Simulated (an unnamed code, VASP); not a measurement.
## BeZnSe2 in VASP and in the unnamed code

```
Be Zn Se
1.0
     3.88788    0.00000    0.00000
     0.00000    3.88788    0.00000
     0.00000    0.00000   11.59771
Be Zn Se
2 2 4
Direct
  0.00000 0.00000 0.50000
  0.50000 0.50000 0.50000
  0.50000 0.00000 0.17913
  0.00000 0.50000 0.82087
  0.00000 0.00000 0.00000
  0.50000 0.50000 0.00000
  0.00000 0.50000 0.39030
  0.50000 0.00000 0.60970
```

Change from the starting cell: species swapped into the YCuAs2 type (P4/nmm, No. 129).

Alike in both runs: functional PBE; k mesh 10 × 10 × 4; occupations gaussian, width 0.1 eV; no spin polarisation.

The unnamed code relaxed the structure, and its values are those at the end. VASP's run is a single point on that final structure, the one shown.

|  | VASP | unnamed code |
| --- | --- | --- |
| version | VASP 6.6.1 | unnamed code |
| potentials or method | VASP PAW PBE potentials, release 64 (Be, Zn, Se) | scalar-relativistic, plane waves, PAW |
| plane-wave cutoff (eV) | 520 | 420 |
| valence electrons in the cell | 52 | 92 |

|  | VASP | unnamed code | unnamed code less VASP |
| --- | --- | --- | --- |
| gap on the k mesh at the Fermi level (eV) | none | none | - |
| pressure (GPa) | 0.1 | 0.0 | -0.10 |
| rms of the force components (eV/Å) | 0.007 | 0.001 | -0.0065 |

A gap of «none» marks a metal or a gap that the smearing closes. VASP's potentials hold 52 valence electrons a cell and the unnamed code's 92, so a difference there can come from the potentials and not from the codes.

How long it took:

- unnamed code: 6.9 min of wall time on 1 thread of an Intel Xeon Platinum 8488C (Sapphire Rapids), started by `dft run input.yaml --threads 1 --pin off --max-ram 2560MiB --backend cpu --events-out ev --progress --plain --runs-dir out`.

Each run was timed once on a host shared with other jobs, which can slow it. The unnamed code's time covers its whole relaxation, of 10 steps. The unnamed code was a development build. These times show the scale of the cost.
